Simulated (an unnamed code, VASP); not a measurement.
Y2Os in VASP and in the unnamed code

File INCAR:

```
SYSTEM = Y2Os
ALGO = Normal
EDIFF = 1E-7
EDIFFG = -0.04
ENCUT = 600
GGA = PE
GGA_COMPAT = .FALSE.
IBRION = 2
ISIF = 3
ISMEAR = 0
LASPH = .TRUE.
LCHARG = .FALSE.
LREAL = .FALSE.
LWAVE = .FALSE.
NELM = 120
NELMIN = 4
NSW = 90
PREC = Accurate
SIGMA = 0.1
```

Contents of KPOINTS:

```
k-points
0
G
  6 6 6
  0 0 0
```

File POSCAR:

```
Y2Os
1.0
    0.0000000000      3.1119664700      3.1119664700
    3.1119664700      0.0000000000      3.1119664700
    3.1119664700      3.1119664700      0.0000000000
Y Os
2 1
Direct
    0.2500000000      0.2500000000      0.2500000000
    0.7500000000      0.7500000000      0.7500000000
    0.0000000000      0.0000000000      0.0000000000
```

Input for the unnamed code:

```yaml
crystal:
  lattice:
    - [0.0, 3.11196647, 3.11196647]
    - [3.11196647, 0.0, 3.11196647]
    - [3.11196647, 3.11196647, 0.0]
  atoms:
    - { symbol: "Y", position: [0.25, 0.25, 0.25] }
    - { symbol: "Y", position: [0.75, 0.75, 0.75] }
    - { symbol: Os, position: [0.0, 0.0, 0.0] }
basis:
  ecutwfc: 420
kpoints:
  mp_grid: { grid: [6, 6, 6] }
hamiltonian:
  xc: pbe
scf:
  occupations: { method: gaussian, width: 0.1 }
  lower_state_search: "off"
output:
  forces: true
  stress: true
  eigenvalues: true
relax:
  adjacent_minimum: "off"
  f_tol: 0.04
  max_steps: 70
  cell: { stress_tol: 0.4 }
```

Alike in both runs: task relaxation of cell and atoms; functional PBE; k mesh 6 × 6 × 6; occupations gaussian, width 0.1 eV; no spin polarisation.

|  | VASP | unnamed code |
| --- | --- | --- |
| version | VASP 6.6.1 | unnamed code |
| potentials or method | VASP PAW PBE potentials, release 64 (Y_sv, Os) | scalar-relativistic, plane waves, PAW |
| plane-wave cutoff (eV) | 600 | 420 |
| valence electrons in the cell | 30 | 38 |

|  | VASP | unnamed code | unnamed code less VASP |
| --- | --- | --- | --- |
| gap on the k mesh at the Fermi level, each at its own relaxed structure (eV) | none | none | - |
| relaxed volume (Å³/atom) | 25.88 | 25.95 | +0.067 |
| relaxed length of the cell vector where the two differ most in proportion (Å) | 4.789 | 4.793 | +0.0041 |

A gap of «none» marks a metal or a gap that the smearing closes. VASP's potentials hold 30 valence electrons a cell and the unnamed code's 38, so a difference there can come from the potentials and not from the codes.

Spin-orbit coupling is off throughout. Noted on VASP's run: the volume moved by over 15 %.

Time and hardware:

- unnamed code: 21 s of wall time on 1 thread of an Arm Neoverse N1, started by `dft run input.yaml --threads 1 --pin off --max-ram 2048MiB --backend cpu --events-out ev --progress --plain --runs-dir out`.

Each time is that of a single run on a host shared with other jobs, which can slow it. The unnamed code's time covers its whole relaxation, of 7 steps. The unnamed code was a development build. These times show the scale of the cost.
